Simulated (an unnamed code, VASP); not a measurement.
# Two plane-wave programs on Ti

```
CELL_PARAMETERS angstrom
3.07210 0.00000 0.00000
-1.53605 2.66052 0.00000
0.00000 0.00000 4.45290
ATOMIC_POSITIONS crystal
Ti 0.33333 0.66667 0.25000
Ti 0.66667 0.33333 0.75000
```

Alike in both runs: task single point; functional r2SCAN; k mesh 18 × 18 × 10; no spin polarisation.

```csv
,VASP,unnamed code
version,VASP 6.6.1,unnamed code
potentials or method,"VASP PAW PBE potentials, release 64 (Ti_sv)","scalar-relativistic, plane waves, PAW"
plane-wave cutoff (eV),520,520
occupations,"methfessel-paxton of order 1, width 0.05 eV","cold, width 0.05 eV"
valence electrons in the cell,24,24
```

```csv
,VASP,unnamed code,unnamed code less VASP
gap on the k mesh at the Fermi level (eV),none,none,-
pressure (GPa),-5.0,-5.3,-0.33
"traceless stress, the component that is largest in VASP (GPa)",5.95,5.94,-0.012
```

VASP's potentials were made for PBE, not for r2SCAN. A gap of «none» marks a metal or a gap that the smearing closes.

How long it took:

- unnamed code: 12 s of wall time on 1 thread of an Arm Neoverse V2, started by `dft run input.yaml --threads 1 --pin off --max-ram 2048MiB --backend cpu --events-out ev --progress --plain --runs-dir out`.

Each time is that of a single run on a host shared with other jobs, which can slow it. A run may also have computed things that aren't shown. The unnamed code was a development build.
